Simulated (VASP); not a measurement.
A run of VASP 6.6.1 is set up as follows.

The input INCAR:

```
ALGO     = Normal         # electronic algorithm
DIPOL    = 0.5 0.5 0.500
EDIFF    = 1E-7           # SCF threshold, eV
EDIFFG   = -0.005         # ionic threshold
ENCUT    = 700            # plane-wave cutoff, eV
GGA      = PE             # functional
GGA_COMPAT= False        
IBRION   = 2              # ionic algorithm
IDIPOL   = 3            
ISIF     = 3              # what is computed and relaxed
ISMEAR   = -1             # smearing method
LASPH    = True           # aspherical terms in the spheres
LATTICE_CONSTRAINTS= .TRUE. .TRUE. .FALSE.
LCHARG   = False          # write CHGCAR
LDIPOL   = True         
LREAL    = False          # projectors in reciprocal space
LWAVE    = False          # write WAVECAR
NELM     = 120            # most SCF steps
NELMDL   = -8           
NELMIN   = 4            
NSW      = 80             # ionic steps
PREC     = Accurate       # precision mode
SIGMA    = 0.02           # smearing width, eV
```

The input KPOINTS:

```
k-points
0
Gamma
  12 12 1
```

File POSCAR:

```
MoSeO
1.0
    3.2543616650      0.0000000000      0.0000000000
   -1.6271808325      2.8183598750      0.0000000000
    0.0000000000      0.0000000000     18.0000000000
Mo O Se
1 1 1
Direct
    0.3333333333      0.6666666667      0.5000000000
    0.6666666667      0.3333333333      0.5882635272
    0.6666666667      0.3333333333      0.4117364728
```

Potentials or basis: VASP PAW PBE potentials, release 64 (Mo_sv, O, Se).

Run with:

```sh
$ cat potpaw_PBE.64/Mo_sv/POTCAR potpaw_PBE.64/O/POTCAR potpaw_PBE.64/Se/POTCAR > POTCAR
$ mpirun -np 1 vasp_std > vasp.out
```

Question: Estimate the band gap on the k mesh.

Answer: 0.79 eV (least direct gap 1.94 eV).

Question: What does it give for the relaxed cell?

Answer: a = 3.070 Å, b = 3.070 Å, c = 18.000 Å, α = 90.00°, β = 90.00°, γ = 120.00°.

Final structure:
```xyz
3
Lattice="3.0697 0.0000 0.0000 -1.5349 2.6585 0.0000 0.0000 0.0000 18.0000" Properties=species:S:1:pos:R:3 pbc="T T T"
Mo    0.0000    1.7723    9.2201
O     1.5349    0.8862   10.3317
Se    1.5349    0.8862    7.4482
```

Caveat: the relaxation moved the vacuum too, so the length across it says nothing of the material.

The PBE cell relaxation behind this (3 atoms in its input) needed 11 min (wall time) on one MPI rank of Intel Xeon 6975P-C (Granite Rapids). The host was shared, so the time is rough.
